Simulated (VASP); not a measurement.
# Si12O23 (a cell with a defect) in VASP: a series of runs, part 2 of 2

VASP 6.6.1. Earlier steps stand in the parts before.

## 4. Single point, PBE

Contents of INCAR:

```
ALGO = Normal ; EDIFF = 1E-6
ENCUT = 520 ; GGA = PE
GGA_COMPAT = F ; ISIF = 2
ISMEAR = 0 ; LASPH = T
LCHARG = F ; LREAL = Auto
LWAVE = F ; NBANDS = 116
NELM = 120 ; PREC = Accurate
SIGMA = 0.05
```

Contents of KPOINTS:

```
k-points
0
Gamma
  2 2 1
```

Contents of POSCAR:

```
Si12O23
1.0
   -2.4509500000      4.2451700000      5.3988000000
    4.9019000000      0.0000000000      5.3988000000
    4.9019000000      8.4903400000      0.0000000000
Si O
12 23
Direct
    0.9349476743      0.3895822212      0.0399575496
    0.5564830102      0.1129764993      0.9423385895
    0.0020390501     -0.0140819115      0.2701670234
    0.9336087763      0.3579515705      0.5628296430
    0.5775030879      0.1034167462      0.4411509099
   -0.0248143962      0.0398642221      0.7397021003
    0.4449547376      0.9028366234      0.2721395723
    0.0738617611      0.5631535015      0.2335491002
    0.5042861513      0.5050927848      0.5064258391
    0.4170459803      0.9276598803      0.7667030903
    0.0758995929      0.6003714303      0.7065677376
    0.4836775047      0.5130571400      0.0113542882
    0.0145461145      0.1498243012      0.1083290270
    0.9710698339      0.5240627882      0.1265093593
    0.3078766966      0.5686719809      0.1551972105
    0.4418144315      0.3295890286      0.9761687553
    0.5193619734      0.9315434130      0.0924063266
    0.2028278686      0.9331643889      0.3262921411
    0.1808326525      0.0098482396      0.7805999110
    0.9757822753      0.5319364770      0.6128903387
    0.3102503263      0.5979968767      0.6251166175
    0.4606202164      0.3241063895      0.4682404799
    0.5325053887      0.9278869207      0.5935668182
    0.5510981139      0.6787598175      0.3526849125
    0.5051615562      0.0716147645      0.3126522985
    0.8174733929      0.0859425514      0.3920993125
    0.9592866854      0.7837671414      0.2636076932
    0.0585245471      0.3823951017      0.3866140047
    0.6926782772      0.4210508848      0.5790180320
    0.4741167220      0.7018797957      0.8662811990
    0.4761006340      0.0869687517      0.8168056723
    0.7955245307      0.0990531532      0.8825790402
    0.9597537182      0.8285536834      0.7228030100
    0.0636290025      0.4397061831      0.8680686601
    0.6973094673      0.4494236957      0.0503787562
```

Potentials or basis: VASP PAW PBE potentials, release 64 (Si, O).

The run is started by

```
$ cat potpaw_PBE.64/Si/POTCAR potpaw_PBE.64/O/POTCAR > POTCAR
$ mpirun -np 1 vasp_std > vasp.out
```

OUTCAR:

```text
EDIFF = 1E-6
   ENCUT = 520
   GGA = PE
   ISIF = 2
   ISMEAR = 0
   LASPH = T
   LREAL = Auto
   NELM = 120
   PREC = Accurate

 ion  position               nearest neighbor table
   1  0.935  0.390  0.040-  34 1.61  14 1.62  35 1.62  13 1.63   3 3.06  11 3.08
   2  0.556  0.113  0.942-  31 1.61  16 1.62  32 1.62  17 1.63   6 3.02   7 3.03  12 3.06  10 3.07

   3  0.002  0.986  0.270-  18 1.62  26 1.63  27 1.63  13 1.63   5 2.98   1 3.06   8 3.08   7 3.09

   4  0.934  0.358  0.563-  29 1.63  28 1.64  20 1.65   6 2.38   8 3.04   9 3.14
   5  0.578  0.103  0.441-  23 1.62  22 1.62  25 1.63  26 1.63   3 2.98  10 2.98   9 3.05   7 3.07

   6  0.975  0.040  0.740-  19 1.61  32 1.63  33 1.65   4 2.38   2 3.02  10 3.14
   7  0.445  0.903  0.272-  24 1.62  17 1.62  18 1.63  25 1.63   2 3.03   9 3.04   5 3.07   3 3.09

   8  0.074  0.563  0.234-  14 1.62  15 1.63  28 1.63  27 1.63   4 3.04  12 3.04   3 3.08
   9  0.504  0.505  0.506-  29 1.61  21 1.62  24 1.63  22 1.63   7 3.04   5 3.05  11 3.08   4 3.14

  10  0.417  0.928  0.767-  19 1.61  30 1.61  31 1.62  23 1.62   5 2.98   2 3.07   6 3.14
  11  0.076  0.600  0.707-  34 1.62  20 1.62  21 1.62  33 1.64   1 3.08   9 3.08
  12  0.484  0.513  0.011-  35 1.61  30 1.62  15 1.62  16 1.63   8 3.04   2 3.06
  13  0.015  0.150  0.108-   3 1.63   1 1.63
  14  0.971  0.524  0.127-   8 1.62   1 1.62
  15  0.308  0.569  0.155-  12 1.62   8 1.63
  16  0.442  0.330  0.976-   2 1.62  12 1.63
  17  0.519  0.932  0.092-   7 1.62   2 1.63
  18  0.203  0.933  0.326-   3 1.62   7 1.63
[... 15 lines left out ...]
  34  0.064  0.440  0.868-   1 1.61  11 1.62
  35  0.697  0.449  0.050-  12 1.61   1 1.62

  LATTYP: Found a base centered monoclinic cell.
 ALAT       =    11.8581950562
 B/A-ratio  =     0.7159892252
 C/A-ratio  =     0.8267531509
 COS(beta)  =    -0.4133765755

  Lattice vectors:

 A1 = (   2.4509500000,  -4.2451700000,  -5.3988000000)
 A2 = (  -4.9019000000,   0.0000000000,  -5.3988000000)
 A3 = (   4.9019000000,   8.4903400000,   0.0000000000)

Analysis of symmetry for initial positions (statically):
[... 213 lines left out ...]
   LORBIT       =      0    0 simple, 1 ext, 2 COOP (PROOUT), +10 PAW based schemes
   GGA     = PE    functional components
   LHFCALC =     F    Hartree Fock is set to
   AEXX    =    0.0000 exact exchange contribution
   IVDW    =     0    specifies the selected vdW correction
   LEPSILON=     F    determine dielectric tensor
   LRPA    =     F    only Hartree local field effects (RPA)
 non-spin polarized calculation
 Gauss-broadening in eV      SIGMA  =   0.05
  energy-cutoff  :      520.00
  volume of cell :      449.38
 maximum number of plane-waves:     12089
   NGX = 27   NGY = 27   NGZ = 37

 number of electron     186.0000032 magnetization

 Free energy of the ion-electron system (eV)
  ---------------------------------------------------
  ext. energy  EPLUGINS =         0.00000000
  ---------------------------------------------------
  free energy    TOTEN  =      -274.12592540 eV

  energy without entropy =     -274.12592540  energy(sigma->0) =     -274.12592540

 E-fermi :   1.9716     XC(G=0):  -9.1696

 val. band max:        1.6893223677   @ k =   0.5000   0.5000   0.0000
 cond. band min:       7.1456044177   @ k =   0.0000   0.0000   0.0000
 fundamental gap:      5.4562820500
 Fermi energy:         1.9716290134

 k-point     1 :       0.0000    0.0000    0.0000
  band No.  band energies     occupation
      1     -18.2359      2.00000
      2     -17.7546      2.00000
      3     -17.7010      2.00000
      4     -17.5699      2.00000
      5     -17.3535      2.00000
      6     -17.2392      2.00000
[... 421 lines left out ...]
    104      10.3691      0.00000
    105      10.3933      0.00000
 [bands above 105 left out]

------------------------ aborting loop because EDIFF is reached ----------------------------------------

  FORCE on cell =-STRESS in cart. coord.  units (eV):
  Direction    XX          YY          ZZ          XY          YZ          ZX
  --------------------------------------------------------------------------------------
  -------------------------------------------------------------------------------------
  Total        7.6796737      9.4862867      8.0919204      1.6637265      1.3593018     -6.2145607
  in kB       27.3801980     33.8212820     28.8499737      5.9316531      4.8462936    -22.1566578
  external PRESSURE =      30.0171512 kB  Pullay stress =       0.0000000 kB

 VOLUME and BASIS-vectors are now :
 -----------------------------------------------------------------------------
  energy-cutoff  :      520.00
  volume of cell :      449.38
      direct lattice vectors                 reciprocal lattice vectors
    -2.450950000  4.245170000  5.398800000    -0.102001265  0.058890457  0.092613173
     4.901900000  0.000000000  5.398800000     0.102001265 -0.058890457  0.092613173
     4.901900000  8.490340000  0.000000000     0.051000632  0.088335685 -0.046306587

 POSITION                                       TOTAL-FORCE (eV/Angst)
 -----------------------------------------------------------------------------------
     -0.18595      4.30827      7.15087         0.009432     -0.006788      0.013046
      3.80914     10.36314      3.61428        -0.052422      0.055290      0.017551
      6.15221      2.30247      5.33378        -0.001131      0.007127      0.025150
      2.22535      8.74194      6.97288         0.016790     -0.023469     -0.043240
      1.25399      6.19712      3.67615         0.008295     -0.027402     -0.025447
      1.43123     10.42015      5.48005         0.046007     -0.355005      0.254282
[... 27 lines left out ...]
      6.25463      7.64031      2.71741         0.090234     -0.062731      0.056973
      0.74091      3.38793      6.19098        -0.016807      0.079765     -0.039491
 -----------------------------------------------------------------------------------
    total drift:                                0.010742      0.011648      0.001695

  FREE ENERGIE OF THE ION-ELECTRON SYSTEM (eV)
  ---------------------------------------------------
  free  energy   TOTEN  =      -274.1259254039 eV

  energy  without entropy=     -274.1259254039  energy(sigma->0) =     -274.12592540
```

OSZICAR:

```text
N       E                     dE             d eps       ncg     rms          rms(c)
DAV:   1     0.121461956352E+04    0.12146E+04   -0.98432E+04   936   0.149E+03
DAV:   2    -0.213142286289E+03   -0.14278E+04   -0.13987E+04  1120   0.341E+02
DAV:   3    -0.308790945557E+03   -0.95649E+02   -0.95259E+02  1088   0.955E+01
DAV:   4    -0.310314551101E+03   -0.15236E+01   -0.15189E+01  1136   0.127E+01
DAV:   5    -0.310346265859E+03   -0.31715E-01   -0.31682E-01  1112   0.174E+00    0.489E+01
DAV:   6    -0.273953571721E+03    0.36393E+02   -0.15972E+02  1056   0.357E+01    0.230E+01
DAV:   7    -0.274074045640E+03   -0.12047E+00   -0.42759E+00  1128   0.565E+00    0.859E+00
DAV:   8    -0.274074517888E+03   -0.47225E-03   -0.21122E-01  1120   0.184E+00    0.340E+00
DAV:   9    -0.274118942695E+03   -0.44425E-01   -0.95838E-02  1072   0.127E+00    0.579E-01
DAV:  10    -0.274123575921E+03   -0.46332E-02   -0.69963E-03  1112   0.284E-01    0.311E-01
DAV:  11    -0.274125659583E+03   -0.20837E-02   -0.21231E-03  1024   0.194E-01    0.776E-02
DAV:  12    -0.274125867684E+03   -0.20810E-03   -0.27514E-04  1120   0.677E-02    0.245E-02
DAV:  13    -0.274125914536E+03   -0.46852E-04   -0.10581E-04  1080   0.399E-02    0.163E-02
DAV:  14    -0.274125922066E+03   -0.75298E-05   -0.12019E-05  1152   0.159E-02    0.983E-03
DAV:  15    -0.274125925036E+03   -0.29702E-05   -0.58627E-06   960   0.861E-03    0.344E-03
DAV:  16    -0.274125925404E+03   -0.36811E-06   -0.46646E-07   768   0.298E-03
   1 F= -.27412593E+03 E0= -.27412593E+03  d E =-.102855E-15
```

It took 9.5 min on 1 thread of Oxide Virtual Turin-like, shared host; peak memory 0.5 GiB.

Results:

| Item | Value |
| --- | --- |
| Free energy | -274.1259 eV |
| Pressure | 3.0 GPa |
| Largest force | 0.439 eV/Å |
| Band gap on the k mesh | 5.46 eV |

Forces on the atoms (eV/Å):
```
Si   0.009 -0.007  0.013
Si  -0.052  0.055  0.018
Si  -0.001  0.007  0.025
Si   0.017 -0.023 -0.043
Si   0.008 -0.027 -0.025
Si   0.046 -0.355  0.254
Si  -0.014 -0.011 -0.023
Si   0.022 -0.020  0.009
Si   0.041 -0.038 -0.044
Si  -0.059  0.105 -0.001
Si   0.086 -0.072  0.038
Si  -0.016  0.052 -0.011
O    0.002  0.036  0.070
O    0.013 -0.012  0.024
O    0.003  0.019 -0.011
O   -0.016  0.066 -0.031
O    0.022 -0.020 -0.036
O    0.039  0.014 -0.021
O   -0.063  0.292 -0.256
O   -0.034  0.026 -0.079
O    0.032 -0.076 -0.029
O    0.013  0.006 -0.044
O   -0.023 -0.030  0.004
O    0.001 -0.010 -0.033
O    0.001  0.013 -0.008
O    0.026 -0.031  0.018
O    0.021 -0.008  0.032
O    0.025 -0.019 -0.043
O    0.023 -0.004 -0.026
O   -0.077  0.134  0.043
O   -0.120  0.060  0.105
O   -0.042  0.069  0.002
O   -0.006 -0.208  0.093
O    0.090 -0.063  0.057
O   -0.017  0.080 -0.039
```

Levels at points of the mesh, in eV from the valence-band top:
```tsv
k point	band 90	band 91	band 92	band 93	band 94	band 95	band 96	band 97
(0.00, 0.00, 0.00)	-0.85	-0.77	-0.70	-0.04	5.46	6.13	6.56	7.30
(0.50, 0.00, 0.00)	-0.81	-0.70	-0.51	-0.02	6.02	6.11	6.78	7.13
(0.00, 0.50, 0.00)	-0.77	-0.75	-0.61	-0.03	5.75	6.55	6.70	6.76
(0.50, 0.50, 0.00)	-0.78	-0.74	-0.52	0.00	5.78	6.37	7.09	7.25
```

Caveat: the k points lie up to 0.70 Å⁻¹ apart.

## 5. Overview

| cell | gap on the mesh (eV) | pressure (GPa) | largest force (eV/Å) |
| --- | --- | --- | --- |
| as given, atomic positions A | 0.97 | 1.8 | 0.13 |
| as given, atomic positions B | 2.54 | 4.8 | 5.86 |
| as given, atomic positions C | 5.46 | 3.0 | 0.44 |

Alike in all rows: task single point; level PBE; potentials or basis VASP PAW PBE potentials, release 64 (Si, O); no spin polarisation; k mesh 2 × 2 × 1; cutoff (eV) 520; smearing gaussian 0.05 eV.

Caveats: all runs use coarse meshes.

Absolute energies hang on the potentials; compare differences alone.
